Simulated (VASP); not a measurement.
Write the native input for VASP 6.6.1 that does the following.

```yaml
Task: relaxation of cell and atoms
Functional: PBE
Potentials_or_basis: VASP PAW PBE potentials, release 64 (Mg, Ga_d, O)
Cutoff: 600 eV
k_mesh: 3 × 3 × 2
Occupations: gaussian, width 0.15 eV
Spin: no spin polarisation
Dipole_correction: no
Further_INCAR_settings: ALGO = Normal; EDIFF = 1e-07; IBRION = 2; EDIFFG = -0.08; NSW = 36; ISIF = 3
```

The structure of Mg2Ga2O3 lies in POSCAR:

```
Mg2Ga2O3
1.0
    5.1499102700      0.0000000000      0.0000000000
   -2.5749551300      4.4599531200      0.0000000000
    0.0000000000      0.0000000000      5.2755589800
Mg Ga O
2 2 3
Direct
    0.3333333300      0.6666666700      0.5000000000
    0.6666666700      0.3333333300      0.5000000000
    0.0000000000      0.0000000000      0.2140669500
    0.0000000000      0.0000000000      0.7859330500
    0.5000000000      0.0000000000      0.5000000000
    0.0000000000      0.5000000000      0.5000000000
    0.5000000000      0.5000000000      0.5000000000
```

The cell was generated, and may not be a known phase.

The input as run:

INCAR

```
ALGO = Normal ; EDIFF = 1E-7
EDIFFG = -0.08 ; ENCUT = 600
GGA = PE ; GGA_COMPAT = F
IBRION = 2 ; ISIF = 3
ISMEAR = 0 ; LASPH = T
LCHARG = F ; LREAL = F
LWAVE = F ; NELM = 120
NELMIN = 4 ; NSW = 36
PREC = Accurate ; SIGMA = 0.15
```

KPOINTS

```
k-points
0
Gamma
  3 3 2
```

Potentials or basis: VASP PAW PBE potentials, release 64 (Mg, Ga_d, O).

Command:

```bash
$ cat potpaw_PBE.64/Mg/POTCAR potpaw_PBE.64/Ga_d/POTCAR potpaw_PBE.64/O/POTCAR > POTCAR
$ mpirun -np 1 vasp_std > vasp.out
```

It gave:

The relaxed volume is 28.35 Å³/atom and the relaxed cell is a = 6.334 Å, b = 6.334 Å, c = 5.711 Å, α = 90.00°, β = 90.00°, γ = 120.00°. The space group after relaxing (to 0.1 Å) is P6/mmm (No. 191) and the energy gained by relaxing is 2111.0 meV/atom. The ionic steps are 12 and the pressure after relaxing is 0.0 GPa. The largest force after relaxing is 0.068 eV/Å. The band gap on the k mesh is zero (bands 24 and 25 overlap by 0.11 eV).

Caveat: the k points lie up to 0.55 Å⁻¹ apart in the final cell; the volume moved by over 15 % at a fixed basis, so the end points are rough; the relaxation stopped at a loose force limit of 0.08 eV/Å, so its end isn't a converged minimum.

Run time: 7.3 min on 1 thread of Intel Xeon 8481C (shared host), peak memory 0.28 GiB.
